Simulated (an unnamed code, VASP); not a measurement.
# GeSeO in VASP and in the unnamed code

```
CELL_PARAMETERS angstrom
3.24706 0.00000 0.00000
-1.62353 2.81204 0.00000
0.00000 0.00000 28.84124
ATOMIC_POSITIONS crystal
Ge 0.00000 0.00000 0.32053
O 0.33333 0.66667 0.35062
Se 0.66667 0.33333 0.26501
```

Alike in both runs: task single point; functional LDA; k mesh 12 × 12 × 1; occupations fermi-dirac, width 0.02 eV; no spin polarisation.

|  | VASP | unnamed code |
| --- | --- | --- |
| version | VASP 6.6.1 | unnamed code |
| potentials or method | VASP PAW LDA potentials, release 64 (Ge_d, O, Se) | plane waves, PAW |
| plane-wave cutoff (eV) | 520 | 420 |
| valence electrons in the cell | 26 | 36 |

VASP gave:

```
rms of the force components (eV/Å) : 0.100
```

Problem. What did the unnamed code give for the same quantities?

Solution. rms of the force components (eV/Å): 0.105.

LDA's correlation is that of Perdew and Zunger in VASP and of Perdew and Wang (1992) in the unnamed code. Atom by atom the forces differ by 0.022 eV/Å (rms over components). VASP's potentials hold 26 valence electrons a cell and the unnamed code's 36, so a difference there can come from the potentials and not from the codes.

Run times:

- unnamed code: 3.5 s of wall time on 4 threads of an Arm Neoverse V2, started by `dft run input.yaml --threads 4 --pin off --max-ram 5529MiB --backend cpu --events-out ev --progress --plain --runs-dir out`.

Each run was timed once on a host shared with other jobs, which can slow it. A run may also have computed things that aren't shown. The unnamed code was a development build. These times show the scale of the cost.
